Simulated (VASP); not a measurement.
In2O3:

```xyz
5
Lattice="3.4343 0.0000 0.0000 -1.7171 2.9742 0.0000 0.0000 0.0000 6.3643" Properties=species:S:1:pos:R:3 pbc="T T T"
In    0.0000    1.9828    1.4736
In    1.7171    0.9914    4.8907
O     0.0000    0.0000    0.0000
O     0.0000    1.9828    4.1863
O     1.7171    0.9914    2.1780
```

* Program: VASP 6.6.1
* Task: relaxation of cell and atoms
* Functional: LDA
* Potentials or basis: VASP PAW LDA potentials, release 64 (In_d, O)
* Cutoff: 600 eV
* k mesh: 12 × 12 × 4
* Occupations: fermi-dirac, width 0.02 eV
* Spin: no spin polarisation

At the start: pressure -10.4 GPa; volume 13.00 Å³/atom.

Task: Where does the relaxation end?

Result: Over 18 steps the energy falls by 35.4 meV/atom and the volume is 11.95 Å³/atom (-8.1 %); space group P-3m1 (No. 164, to 0.1 Å) before and after.

Step by step:
| step | energy change (eV) | largest force (eV/Å) | pressure (GPa) | volume (Å³) |
| --- | --- | --- | --- | --- |
| 1 | 0.0000 | 0.2420 | -10.37 | 65.01 |
| 2 | 0.0246 | 0.8471 | 13.59 | 57.40 |
| 3 | -0.1362 | 0.2292 | -0.47 | 61.18 |
| 4 | -0.1362 | 0.2398 | -0.23 | 61.10 |
| 5 | -0.1500 | 0.1363 | 0.04 | 60.62 |
| 6 | -0.1524 | 0.3108 | 0.25 | 60.32 |
| 7 | -0.1627 | 0.2636 | -0.13 | 60.22 |
| 8 | -0.1754 | 0.0903 | -0.80 | 59.88 |
| 9 | -0.1756 | 0.1154 | -0.77 | 59.93 |
| 10 | -0.1718 | 0.1627 | 2.09 | 59.12 |
| 11 | -0.1767 | 0.0289 | 0.15 | 59.66 |
| 12 | -0.1769 | 0.0215 | -0.03 | 59.74 |
| 13 | -0.1769 | 0.0199 | -0.08 | 59.76 |
| 14 | -0.1769 | 0.0204 | -0.07 | 59.76 |
| 15 | -0.1770 | 0.0061 | 0.04 | 59.72 |
| 16 | -0.1770 | 0.0066 | 0.05 | 59.72 |
| 17 | -0.1770 | 0.0095 | -0.07 | 59.75 |
| 18 | -0.1770 | 0.0029 | 0.00 | 59.73 |

Final structure:
```
CELL_PARAMETERS angstrom
3.40555 0.00000 0.00000
-1.70278 2.94930 0.00000
0.00000 0.00000 5.94683
ATOMIC_POSITIONS crystal
In 0.33333 0.66667 0.23861
In 0.66667 0.33333 0.76139
O 0.00000 0.00000 0.00000
O 0.33333 0.66667 0.65205
O 0.66667 0.33333 0.34795
```

Run time: the LDA cell relaxation behind this (5 atoms in its input) needed 51 min of wall time on one MPI rank of Intel Xeon 8259CL. Launch command: `mpirun -np 1 vasp_std > vasp.out`. The host was shared with other jobs.
